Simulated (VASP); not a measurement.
# CdSe (P6_3mc) in VASP: notebook

CdSe is run at these levels: PBE; tasks: single point.

Program: VASP 6.6.1. These are calculated values, not measurements. Logs are shortened: lines on timing, memory, paths and dates and some standing lists are left out, and cuts for length are marked.

## Step 1: The cell of the first run

Symmetry: P6_3mc, No. 186, hexagonal system. Conventional cell: a = 4.395 Å, b = 4.395 Å, c = 7.081 Å, α = 90.00°, β = 90.00°, γ = 120.00°. Within 3.5 Å of Cd (site symmetry 3m) lie 4 Se at 2.68 Å. Within 3.5 Å of Se (site symmetry 3m) lie 4 Cd at 2.68 Å.

## Step 2: Single point, PBE (strained cell)

INCAR

```
SYSTEM = CdSe
  ALGO = Normal
  EDIFF = 1E-6
  ENCUT = 500
  GGA = PE
  GGA_COMPAT = .FALSE.
  ISIF = 2
  ISMEAR = 0
  LASPH = .TRUE.
  LCHARG = .FALSE.
  LREAL = .FALSE.
  LWAVE = .FALSE.
  NBANDS = 26
  NELM = 120
  PREC = Accurate
  SIGMA = 0.02
```

KPOINTS

```
k-points
0
G
  9 9 4
  0 0 0
```

POSCAR

```
CdSe
1.0
    4.3948212121      0.0000000000      0.0000000000
   -2.1974106061      3.8060268148      0.0000000000
    0.0000000000      0.0000000000      7.0814885272
Cd Se
2 2
Direct
    0.3333333333      0.6666666667     -0.0012405059
    0.6666666667      0.3333333333      0.4987594941
    0.3333333333      0.6666666667      0.3772405059
    0.6666666667      0.3333333333      0.8772405059
```

Potentials or basis: VASP PAW PBE potentials, release 64 (Cd, Se).

Started as:

```sh
$ cat potpaw_PBE.64/Cd/POTCAR potpaw_PBE.64/Se/POTCAR > POTCAR
$ mpirun -np 1 vasp_std > vasp.out
```

OUTCAR:

```text
SYSTEM = CdSe
   EDIFF = 1E-6
   ENCUT = 500
   GGA = PE
   ISIF = 2
   ISMEAR = 0
   LASPH = .TRUE.
   LREAL = .FALSE.
   NELM = 120
   PREC = Accurate

 ion  position               nearest neighbor table
   1  0.333  0.667  0.999-   4 2.68   4 2.68   4 2.68   3 2.68
   2  0.667  0.333  0.499-   3 2.68   3 2.68   3 2.68   4 2.68
   3  0.333  0.667  0.377-   2 2.68   2 2.68   2 2.68   1 2.68
   4  0.667  0.333  0.877-   1 2.68   1 2.68   1 2.68   2 2.68

  LATTYP: Found a hexagonal cell.
 ALAT       =     4.3948212121
 C/A-ratio  =     1.6113257367

  Lattice vectors:

 A1 = (   4.3948212121,   0.0000000000,   0.0000000000)
 A2 = (  -2.1974106061,   3.8060268148,   0.0000000000)
 A3 = (   0.0000000000,   0.0000000000,   7.0814885272)

Analysis of symmetry for initial positions (statically):
=====================================================================
 Subroutine PRICEL returns:
 Original cell was already a primitive cell.

 Routine SETGRP: Setting up the symmetry group for a
 hexagonal supercell.

 Subroutine GETGRP returns: Found 12 space group operations
 (whereof  6 operations were pure point group operations)
 out of a pool of 24 trial point group operations.

The static configuration has the point symmetry C_3v.
 The point group associated with its full space group is C_6v.

Analysis of symmetry for dynamics (positions and initial velocities):
=====================================================================
 Subroutine PRICEL returns:
 Original cell was already a primitive cell.

 Routine SETGRP: Setting up the symmetry group for a
 hexagonal supercell.

 Subroutine GETGRP returns: Found 12 space group operations
 (whereof  6 operations were pure point group operations)
 out of a pool of 24 trial point group operations.

The dynamic configuration has the point symmetry C_3v.
 The point group associated with its full space group is C_6v.

 Subroutine INISYM returns: Found 12 space group operations
 (whereof  6 operations are pure point group operations),
 and found     1 'primitive' translations

----------------------------------------------------------------------------------------

                                     Primitive cell

  volume of cell :     118.4507

  direct lattice vectors                    reciprocal lattice vectors
     4.394821212  0.000000000  0.000000000     0.227540542  0.131370593  0.000000000
    -2.197410606  3.806026815  0.000000000     0.000000000  0.262741186  0.000000000
     0.000000000  0.000000000  7.081488527     0.000000000  0.000000000  0.141213249

  length of vectors
     4.394821212  4.394821212  7.081488527     0.262741186  0.262741186  0.141213249

  position of ions in fractional coordinates (direct lattice)
     0.333333333  0.666666667  0.998759494
     0.666666667  0.333333333  0.498759494
     0.333333333  0.666666667  0.377240506
     0.666666667  0.333333333  0.877240506

  ion indices of the primitive-cell ions
   primitive index   ion index
                 1           1
                 2           2
                 3           3
                 4           4

----------------------------------------------------------------------------------------

 KPOINTS: k-points

Automatic generation of k-mesh.
 Grid dimensions read from file:
 generate k-points for:    9    9    4

 Generating k-lattice:

  Cartesian coordinates                     Fractional coordinates (reciprocal lattice)
     0.025282282  0.014596733  0.000000000     0.111111111  0.000000000  0.000000000
     0.000000000  0.029193465  0.000000000     0.000000000  0.111111111  0.000000000
     0.000000000  0.000000000  0.035303312     0.000000000  0.000000000  0.250000000

  Length of vectors
     0.029193465  0.029193465  0.035303312

  Shift w.r.t. Gamma in fractional coordinates (k-lattice)
     0.000000000  0.000000000  0.000000000

 Subroutine IBZKPT returns following result:
 ===========================================

 Found     36 irreducible k-points:

 Following reciprocal coordinates:
            Coordinates               Weight
  0.000000  0.000000  0.000000      1.000000
  0.111111  0.000000  0.000000      6.000000
  0.222222  0.000000  0.000000      6.000000
  0.333333  0.000000  0.000000      6.000000
  0.444444  0.000000  0.000000      6.000000
  0.111111  0.111111  0.000000      6.000000
[... 16 lines left out ...]
  0.333333  0.222222  0.250000     24.000000
  0.333333  0.333333  0.250000      4.000000
 [... further k-points ...]
   k-points           NKPTS =     36   k-points in BZ     NKDIM =     36   number of bands    NBANDS=     26
   number of dos      NEDOS =    301   number of ions     NIONS =      4
   total plane-waves  NPLWV =  55296
   dimension x,y,z NGX =    32 NGY =   32 NGZ =   54
   dimension x,y,z NGXF=    64 NGYF=   64 NGZF=  108
   ions per type =               2   2
   NGX,Y,Z   is equivalent  to a cutoff of  12.10, 12.10, 12.68 a.u.
   NGXF,Y,Z  is equivalent  to a cutoff of  24.21, 24.21, 25.35 a.u.
 SYSTEM =  CdSe
   PREC   = accura    normal or accurate (medium, high low for compatibility)
   ISTART =      0    job   : 0-new  1-cont  2-samecut
   ICHARG =      2    charge: 1-file 2-atom 10-const
   ISPIN  =      1    spin polarized calculation?
   LNONCOLLINEAR =      F non collinear calculations
   LSORBIT =      F    spin-orbit coupling
   LASPH  =      T    aspherical Exc in radial PAW
   ENCUT  =  500.0 eV  36.75 Ry    6.06 a.u.   8.01  8.01 12.91*2*pi/ulx,y,z
   NELM   =    120;   NELMIN=  2; NELMDL= -5     # of ELM steps
   EDIFF  = 0.1E-05   stopping-criterion for ELM
   LREAL  =      F    real-space projection
   EDIFFG = 0.1E-04   stopping-criterion for IOM
   NSW    =      0    number of steps for IOM
   IBRION =     -1    ionic relax: 0-MD 1-quasi-New 2-CG
   NFREE  =      0    steps in history (QN), initial steepest desc. (CG)
   ISIF   =      2    stress and relaxation
   ISYM   =      2    0-nonsym 1-usesym 2-fastsym
   POTIM  = 0.5000    time-step for ionic-motion
   TEBEG  =    0.0;   TEEND  =   0.0 temperature during run
   PSTRESS=    0.0 pullay stress
   NELECT =      36.0000    total number of electrons
   NUPDOWN=      -1.0000    fix difference up-down
   EMIN   =  10.00;   EMAX   =-10.00  energy-range for DOS
   EFERMI =   0.00;   METHOD = LEGACY
   ISMEAR =     0;   SIGMA  =   0.02  broadening in eV -4-tet -1-fermi 0-gaus
   EFERMI_NEDOS =   21; number of points for ismear=-14 and -15
   IALGO  =     38    algorithm
   IMIX   =      4    mixing-type and parameters
     AMIX     =   0.40;   BMIX     =  1.00
     AMIX_MAG =   1.60;   BMIX_MAG =  1.00
  volume/ion in A,a.u.               =      29.61       199.84
  Fermi-wavevector in a.u.,A,eV,Ry     =   1.100685  2.079993 16.483566  1.211508
  Thomas-Fermi vector in A             =   2.237100
   LORBIT       =      0    0 simple, 1 ext, 2 COOP (PROOUT), +10 PAW based schemes
   GGA     = PE    functional components
   LHFCALC =     F    Hartree Fock is set to
   AEXX    =    0.0000 exact exchange contribution
   IVDW    =     0    specifies the selected vdW correction
   LEPSILON=     F    determine dielectric tensor
   LRPA    =     F    only Hartree local field effects (RPA)
 non-spin polarized calculation
 Gauss-broadening in eV      SIGMA  =   0.02
  energy-cutoff  :      500.00
  volume of cell :      118.45
 maximum number of plane-waves:      3028
   NGX = 17   NGY = 17   NGZ = 25

 number of electron      36.0000007 magnetization

 Free energy of the ion-electron system (eV)
  ---------------------------------------------------
  ext. energy  EPLUGINS =         0.00000000
  ---------------------------------------------------
  free energy    TOTEN  =       -10.99172767 eV

  energy without entropy =      -10.99172767  energy(sigma->0) =      -10.99172767

 E-fermi :   0.6746     XC(G=0):  -8.6469

 val. band max:        0.5400632918   @ k =   0.0000   0.0000   0.0000
 cond. band min:       1.1063140618   @ k =   0.0000   0.0000   0.0000
 fundamental gap:      0.5662507700
 Fermi energy:         0.6745887409

 k-point     1 :       0.0000    0.0000    0.0000
  band No.  band energies     occupation
      1     -11.7734      2.00000
      2     -11.4331      2.00000
      3      -7.2142      2.00000
      4      -7.2134      2.00000
      5      -7.2134      2.00000
      6      -7.1552      2.00000
[... 18 lines left out ...]
     25       7.4811      0.00000
     26       8.1472      0.00000

 k-point     2 :       0.1111    0.0000    0.0000
  band No.  band energies     occupation
      1     -11.7399      2.00000
      2     -11.4182      2.00000
      3      -7.2065      2.00000
      4      -7.2013      2.00000
      5      -7.1839      2.00000
      6      -7.1405      2.00000
[... 18 lines left out ...]
     25       7.7549      0.00000
     26       7.9369      0.00000

 k-point     3 :       0.2222    0.0000    0.0000
  band No.  band energies     occupation
      1     -11.6519      2.00000
      2     -11.3828      2.00000
      3      -7.1807      2.00000
      4      -7.1735      2.00000
      5      -7.1123      2.00000
      6      -7.0973      2.00000
[... 18 lines left out ...]
     25       7.6828      0.00000
     26       8.4739      0.00000

 k-point     4 :       0.3333    0.0000    0.0000
  band No.  band energies     occupation
      1     -11.5431      2.00000
      2     -11.3499      2.00000
      3      -7.1570      2.00000
      4      -7.1482      2.00000
      5      -7.0557      2.00000
      6      -7.0510      2.00000
[... 18 lines left out ...]
     25       8.3772      0.00000
     26       8.5822      0.00000

 k-point     5 :       0.4444    0.0000    0.0000
  band No.  band energies     occupation
      1     -11.4609      2.00000
      2     -11.3389      2.00000
      3      -7.1454      2.00000
      4      -7.1361      2.00000
      5      -7.0223      2.00000
      6      -7.0151      2.00000
[... 18 lines left out ...]
     25       8.3988      0.00000
     26       9.6471      0.00000

 k-point     6 :       0.1111    0.1111    0.0000
  band No.  band energies     occupation
      1     -11.6791      2.00000
      2     -11.3931      2.00000
      3      -7.1869      2.00000
      4      -7.1825      2.00000
      5      -7.1328      2.00000
      6      -7.1160      2.00000
[... 427 lines left out ...]
 k-point    21 :       0.4444    0.1111    0.2500
  band No.  band energies     occupation
      1     -11.4185      2.00000
      2     -11.3507      2.00000
      3      -7.1324      2.00000
      4      -7.1195      2.00000
      5      -7.0547      2.00000
      6      -7.0326      2.00000
[... 18 lines left out ...]
     25       8.3063      0.00000
     26       9.4431      0.00000

 k-point    22 :       0.2222    0.2222    0.2500
  band No.  band energies     occupation
      1     -11.4657      2.00000
      2     -11.3596      2.00000
      3      -7.1359      2.00000
      4      -7.1234      2.00000
      5      -7.0670      2.00000
      6      -7.0509      2.00000
[... 18 lines left out ...]
     25       7.9833      0.00000
     26       8.9371      0.00000

 k-point    23 :       0.3333    0.2222    0.2500
  band No.  band energies     occupation
      1     -11.4037      2.00000
      2     -11.3505      2.00000
      3      -7.1320      2.00000
      4      -7.1024      2.00000
      5      -7.0584      2.00000
      6      -7.0316      2.00000
[... 18 lines left out ...]
     25       8.4843      0.00000
     26       9.0088      0.00000

 k-point    24 :       0.3333    0.3333    0.2500
  band No.  band energies     occupation
      1     -11.3649      2.00000
      2     -11.3649      2.00000
      3      -7.1337      2.00000
      4      -7.0727      2.00000
      5      -7.0727      2.00000
      6      -7.0263      2.00000
[... 18 lines left out ...]
     25       8.9127      0.00000
     26       8.9127      0.00000

 [... further k-points ...]
[... 5 lines left out ...]
  --------------------------------------------------------------------------------------
  -------------------------------------------------------------------------------------
  Total        0.2114156      0.2114156      0.6104757     -0.0000000      0.0000000     -0.0000000
  in kB        2.8596316      2.8596316      8.2573623     -0.0000000      0.0000000     -0.0000000
  external PRESSURE =       4.6588752 kB  Pullay stress =       0.0000000 kB

 VOLUME and BASIS-vectors are now :
 -----------------------------------------------------------------------------
  energy-cutoff  :      500.00
  volume of cell :      118.45
      direct lattice vectors                 reciprocal lattice vectors
     4.394821212  0.000000000  0.000000000     0.227540542  0.131370593  0.000000000
    -2.197410606  3.806026815  0.000000000     0.000000000  0.262741186  0.000000000
     0.000000000  0.000000000  7.081488527     0.000000000  0.000000000  0.141213249

 POSITION                                       TOTAL-FORCE (eV/Angst)
 -----------------------------------------------------------------------------------
     -0.00000      2.53735      7.07270        -0.000000      0.000000      0.001024
      2.19741      1.26868      3.53196         0.000000     -0.000000      0.001024
     -0.00000      2.53735      2.67142         0.000000      0.000000     -0.001024
      2.19741      1.26868      6.21217         0.000000     -0.000000     -0.001024
 -----------------------------------------------------------------------------------
    total drift:                               -0.000000     -0.000000      0.000604

  FREE ENERGIE OF THE ION-ELECTRON SYSTEM (eV)
  ---------------------------------------------------
  free  energy   TOTEN  =       -10.9917276748 eV

  energy  without entropy=      -10.9917276748  energy(sigma->0) =      -10.99172767
```

It took 86 s on 1 thread of Intel Xeon (Emerald Rapids), shared host; peak memory 0.27 GiB.

Results:

```
Free energy            : -10.9917 eV
Pressure               : 0.5 GPa
Band gap on the k mesh : 0.57 eV
```

Caveat: the cell differs from its parent crystal (strained cell); semilocal functionals underestimate gaps, and a narrow one can read as zero.

## Step 3: Single point, PBE (strained cell)

INCAR

```
ALGO     = Normal         # electronic algorithm
EDIFF    = 1E-6           # SCF threshold, eV
ENCUT    = 500            # plane-wave cutoff, eV
GGA      = PE             # functional
GGA_COMPAT= False        
ISIF     = 2              # what is computed and relaxed
ISMEAR   = 0              # smearing method
LASPH    = True           # aspherical terms in the spheres
LCHARG   = True           # write CHGCAR
LELF     = True           # ELF
LREAL    = False          # projectors in reciprocal space
LVHAR    = True         
LWAVE    = False          # write WAVECAR
NBANDS   = 26             # bands
NELM     = 120            # most SCF steps
PREC     = Accurate       # precision mode
SIGMA    = 0.02           # smearing width, eV
```

KPOINTS

```
k-points
0
Gamma
  9 9 4
```

POSCAR: that of step 2 with these lines changed.

```diff
@@ -2,4 +2,4 @@
 1.0
-    4.3948212121      0.0000000000      0.0000000000
-   -2.1974106061      3.8060268148      0.0000000000
+    4.3961208499      0.0000000000      0.0000000000
+   -2.1980604250      3.8071523341      0.0000000000
     0.0000000000      0.0000000000      7.0814885272
```

Potentials or basis: VASP PAW PBE potentials, release 64 (Cd, Se).

Started as:

```sh
$ cat potpaw_PBE.64/Cd/POTCAR potpaw_PBE.64/Se/POTCAR > POTCAR
$ mpirun -np 1 vasp_std > vasp.out
```

OUTCAR:

```text
EDIFF = 1E-6
   ENCUT = 500
   GGA = PE
   ISIF = 2
   ISMEAR = 0
   LASPH = True
   LREAL = False
   NELM = 120
   PREC = Accurate

 ion  position               nearest neighbor table
   1  0.333  0.667  0.999-   4 2.68   4 2.68   4 2.68   3 2.68
   2  0.667  0.333  0.499-   3 2.68   3 2.68   3 2.68   4 2.68
   3  0.333  0.667  0.377-   2 2.68   2 2.68   2 2.68   1 2.68
   4  0.667  0.333  0.877-   1 2.68   1 2.68   1 2.68   2 2.68

  LATTYP: Found a hexagonal cell.
[... 889 lines left out ...]
     25       8.9053      0.00000
     26       8.9053      0.00000

 [... further k-points ...]
[... 5 lines left out ...]
  --------------------------------------------------------------------------------------
  -------------------------------------------------------------------------------------
  Total        0.1856107      0.1856107      0.6019230     -0.0000000      0.0000000      0.0000000
  in kB        2.5091062      2.5091062      8.1368650     -0.0000000      0.0000000      0.0000000
  external PRESSURE =       4.3850258 kB  Pullay stress =       0.0000000 kB

 VOLUME and BASIS-vectors are now :
 -----------------------------------------------------------------------------
  energy-cutoff  :      500.00
  volume of cell :      118.52
      direct lattice vectors                 reciprocal lattice vectors
     4.396120850  0.000000000  0.000000000     0.227473273  0.131331756  0.000000000
    -2.198060425  3.807152334  0.000000000     0.000000000  0.262663511  0.000000000
     0.000000000  0.000000000  7.081488527     0.000000000  0.000000000  0.141213249

 POSITION                                       TOTAL-FORCE (eV/Angst)
 -----------------------------------------------------------------------------------
     -0.00000      2.53810      7.07270        -0.000000      0.000000     -0.000757
      2.19806      1.26905      3.53196         0.000000      0.000000     -0.000757
     -0.00000      2.53810      2.67142        -0.000000      0.000000      0.000757
      2.19806      1.26905      6.21217         0.000000     -0.000000      0.000757
 -----------------------------------------------------------------------------------
    total drift:                               -0.000000     -0.000000      0.000586

  FREE ENERGIE OF THE ION-ELECTRON SYSTEM (eV)
  ---------------------------------------------------
  free  energy   TOTEN  =       -10.9918519844 eV

  energy  without entropy=      -10.9918519844  energy(sigma->0) =      -10.99185198
```

Wall time 95 s (1 thread of Intel Xeon (Emerald Rapids), shared host); peak memory 0.27 GiB.

Results:

```
Free energy            : -10.9919 eV
Pressure               : 0.4 GPa
Band gap on the k mesh : 0.56 eV
```

Stress tensor (GPa, compression positive):
```
0.25 0.00 0.00
0.00 0.25 0.00
0.00 0.00 0.81
```

Caveat: the cell differs from its parent crystal (strained cell); semilocal functionals underestimate gaps, and a narrow one can read as zero.

## Step 4: Single point, PBE

INCAR

```
SYSTEM = CdSe
ALGO = Normal
EDIFF = 1E-6
ENCUT = 500
GGA = PE
GGA_COMPAT = .FALSE.
ISIF = 2
ISMEAR = 0
LASPH = .TRUE.
LCHARG = .FALSE.
LREAL = .FALSE.
LWAVE = .FALSE.
NBANDS = 26
NELM = 120
PREC = Accurate
SIGMA = 0.01
```

KPOINTS

```
k-points
0
G
  9 9 4
  0 0 0
```

POSCAR is that of step 3.

Started as:

```sh
$ cat potpaw_PBE.64/Cd/POTCAR potpaw_PBE.64/Se/POTCAR > POTCAR
$ mpirun -np 1 vasp_std > vasp.out
```

Wall time 85 s (1 thread of Intel Xeon (Emerald Rapids), shared host); peak memory 0.27 GiB.

It converged, with:

- Free energy: -10.9919 eV
- Pressure: 0.4 GPa
- Band gap on the k mesh: 0.56 eV

Stress tensor (GPa, compression positive):
```
0.25 0.00 0.00
0.00 0.25 0.00
0.00 0.00 0.81
```

Levels at points of the mesh, in eV from the valence-band top:
| k point | band 16 | band 17 | band 18 | band 19 | band 20 | band 21 |
| --- | --- | --- | --- | --- | --- | --- |
| (0.00, 0.00, 0.00) | -0.01 | -0.01 | 0.00 | 0.56 | 2.07 | 5.81 |
| (0.00, 0.00, 0.50) | -0.38 | -0.38 | -0.38 | 2.25 | 2.25 | 5.81 |

Caveat: semilocal functionals underestimate gaps, and a narrow one can read as zero.

## Step 5: The runs side by side

```tsv
cell	smearing	gap on the mesh (eV)	pressure (GPa)
a = 4.395, b = 4.395, c = 7.081 Å, angles 90.0, 90.0, 120.0°, 4 atoms	gaussian 0.02 eV	0.57	0.5
a = 4.396, b = 4.396, c = 7.081 Å, angles 90.0, 90.0, 120.0°, 4 atoms	gaussian 0.02 eV	0.56	0.4
a = 4.396, b = 4.396, c = 7.081 Å, angles 90.0, 90.0, 120.0°, 4 atoms	gaussian 0.01 eV	0.56	0.4
```

Alike in all rows: task single point; level PBE; potentials or basis VASP PAW PBE potentials, release 64 (Cd, Se); no spin polarisation; k mesh 9 × 9 × 4; cutoff (eV) 500.

Caveats: semilocal functionals underestimate gaps, and a narrow one can read as zero.

Absolute energies hang on the potentials; compare differences alone.
